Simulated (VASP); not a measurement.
Input of a VASP 6.6.1 run:

The input INCAR:

```
SYSTEM = Zn16Se16F
  PREC = Accurate
  ENCUT = 520
  EDIFF = 1E-6
  ISMEAR = -1
  SIGMA = 0.01
  LREAL = Auto
  LASPH = .True.
  NELM = 120
  ALGO = Normal
  ISIF = 2
  LWAVE = .False.
  LCHARG = .False.
  GGA = PE
  NBANDS = 170
  NELECT = 296.0
  GGA_COMPAT = .False.
  ISYM = -1
```

File KPOINTS:

```
explicit points
1
Reciprocal
  0.25000000   0.25000000   0.25000000 1
```

Contents of POSCAR:

```
Zn16Se16F
1.0
   -5.6648850000      5.6648850000     -5.6648850000
    5.6648850000      5.6648850000      5.6648850000
    5.6648850000     -5.6648850000     -5.6648850000
Zn Se F
16 16 1
Direct
   -0.0265675296      0.0000782893      0.0002934746
   -0.0093836856      0.2486633003      0.7449414242
   -0.0020800952      0.5046346925      0.5048741501
   -0.0094001908      0.7447041732      0.2488753964
    0.2381912431      0.0000950593      0.7511777379
    0.2459526539      0.2553938871      0.5042073228
    0.2459782502      0.5040229413      0.2556691795
    0.2381912431      0.7509775574      0.0002975347
    0.4933421420      0.0000625785      0.4957165062
    0.4873053910      0.2492103547      0.2494103587
    0.4933563523      0.4955489829      0.0002985056
    0.5126482709      0.7706804286      0.7708741660
    0.7420666086      0.0000970011      0.2297443814
    0.7420764058      0.2294334307      0.0003005357
    0.7420201822      0.4961176617      0.7517346778
    0.7420441898      0.7514788032      0.4963904828
    0.0028392456      0.0000485447      0.2606202950
    0.0029009415      0.2604395323      0.0003045958
   -0.0080049286      0.5000255080      0.7504132917
   -0.0079980441      0.7501717158      0.5002494314
    0.2356452073      0.0000929410      0.0002936512
    0.2419025276      0.2499970432      0.7501436481
    0.2498643838      0.5078131330      0.5080593869
    0.2418821388      0.7499086919      0.2501824838
    0.4814108318      0.0000836734      0.7390914379
    0.4920513832      0.2502264388      0.5003451085
    0.4920580029      0.5001507533      0.2504544223
    0.4814233652      0.7389201193      0.0002994765
    0.7421096810      0.0000558705      0.4925548356
    0.7426102207      0.2612787373      0.2615031903
    0.7420963532      0.4922919000      0.0003097150
    0.7425200159      0.7397119271      0.7399722148
    0.7415049908      0.0001044152      0.0002944455
```

Potentials or basis: VASP PAW PBE potentials, release 64 (Zn, Se, F).

The run is started by

```console
$ cat potpaw_PBE.64/Zn/POTCAR potpaw_PBE.64/Se/POTCAR potpaw_PBE.64/F/POTCAR > POTCAR
$ mpirun -np 1 vasp_std > vasp.out
```

What does it give for the largest force?

0.024 eV/Å.

Forces on the atoms (eV/Å):
```
Zn  -0.002  0.002 -0.002
Zn   0.000  0.000  0.002
Zn  -0.001 -0.002  0.002
Zn   0.000 -0.002 -0.001
Zn   0.005 -0.005  0.001
Zn   0.003  0.000 -0.001
Zn   0.003  0.000 -0.001
Zn   0.005 -0.001  0.005
Zn   0.002 -0.002 -0.001
Zn   0.001 -0.005  0.005
Zn   0.002  0.001  0.002
Zn  -0.009 -0.012  0.011
Zn   0.011 -0.012 -0.009
Zn   0.012  0.009  0.012
Zn   0.000 -0.002 -0.001
Zn   0.000  0.000  0.002
Se  -0.001  0.002 -0.005
Se   0.001  0.003 -0.002
Se  -0.006  0.005 -0.004
Se  -0.004  0.005 -0.006
Se   0.015 -0.015  0.011
Se  -0.005  0.005 -0.007
Se  -0.004  0.004 -0.003
Se  -0.003  0.005 -0.007
Se   0.000 -0.001  0.007
Se  -0.005  0.005 -0.005
Se  -0.005  0.005 -0.004
Se   0.000 -0.006  0.001
Se  -0.004  0.006  0.002
Se   0.004 -0.002  0.002
Se  -0.003  0.003 -0.003
Se  -0.003  0.000 -0.001
F   -0.005  0.004 -0.004
```

Caveat: the cell carries a net charge on a neutralising background, which shifts energy and pressure.

Time and hardware: the PBE single point behind this (33 atoms in its input) needed 6.7 min on one MPI rank of Intel Xeon Platinum 8488C (Sapphire Rapids). The host was shared, so the time is rough.
